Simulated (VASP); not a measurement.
Wanted: the native input for a VASP 6.6.1 run.

```yaml
Task: relaxation of cell and atoms
Functional: r2SCAN
Dispersion: D3(BJ)
Potentials_or_basis: VASP PAW PBE potentials, release 64 (Ba_sv)
Cutoff: 550 eV
k_mesh: 7 × 7 × 7
Occupations: fermi-dirac, width 0.05 eV
Spin: no spin polarisation
Dipole_correction: no
Further_INCAR_settings: ALGO = Normal; EDIFF = 1e-07; IBRION = 2; EDIFFG = -0.01; NSW = 80; ISIF = 3
```

Crystal: Ba.

```
Ba
1.0
     0.00000    3.16000    3.16000
     3.16000    0.00000    3.16000
     3.16000    3.16000    0.00000
Ba
1
Cartesian
  0.0000 0.0000 0.0000
```

This isn't the form of Ba at room conditions, which is bcc.

One way to write it, as run:

POSCAR

```
Ba
1.0
    0.0000000000      3.1600000000      3.1600000000
    3.1600000000      0.0000000000      3.1600000000
    3.1600000000      3.1600000000      0.0000000000
Ba
1
Direct
    0.0000000000      0.0000000000      0.0000000000
```

INCAR.step1

```
PREC = Accurate
ENCUT = 550
ISMEAR = -1
SIGMA = 0.05
LREAL = False
LASPH = True
NELM = 120
GGA = PE
ALGO = Normal
EDIFF = 1E-5
LWAVE = True
LCHARG = False
GGA_COMPAT = False
IBRION = 2
ISIF = 3
EDIFFG = -0.005
NELMIN = 4
NSW = 100
```

INCAR.step2

```
PREC = Accurate
ENCUT = 550
EDIFF = 1E-7
ISMEAR = -1
SIGMA = 0.05
LREAL = False
LASPH = True
NELM = 120
ALGO = Normal
ISIF = 3
LWAVE = False
LCHARG = False
METAGGA = R2SCAN
LMIXTAU = True
IVDW = 12
VDW_S6 = 1.0
VDW_S8 = 0.78981345
VDW_A1 = 0.49484001
VDW_A2 = 5.73083694
IBRION = 2
NSW = 80
EDIFFG = -0.01
ISTART = 1
GGA_COMPAT = False
NELMIN = 4
```

KPOINTS

```
Automatic mesh
0
Gamma
  7 7 7
```

Potentials or basis: VASP PAW PBE potentials, release 64 (Ba_sv).

The run is started by

```console
$ cat potpaw_PBE.64/Ba_sv/POTCAR > POTCAR
$ cp INCAR.step1 INCAR
$ mpirun -np 1 vasp_std > vasp.out
$ cp INCAR.step2 INCAR
$ mpirun -np 1 vasp_std > vasp.out
```

It gave:

| Quantity | Value |
| --- | --- |
| Relaxed volume | 66.14 Å³/atom |
| Relaxed cell | a = 4.539 Å, b = 4.539 Å, c = 4.539 Å, α = 60.00°, β = 60.00°, γ = 60.00° |
| Space group after relaxing (to 0.1 Å) | Fm-3m (No. 225) |
| Energy gained by relaxing | 3.8 meV/atom |
| Ionic steps | 3 |
| Pressure after relaxing | 0.0 GPa |
| Dispersion energy per atom | -0.090 eV |

Caveat: the PAW data sets were made with another functional, which shifts forces and pressure a little.

Run time: 5.8 min on 1 thread of Intel Xeon 8259CL, with other jobs on the host, peak memory 0.23 GiB.
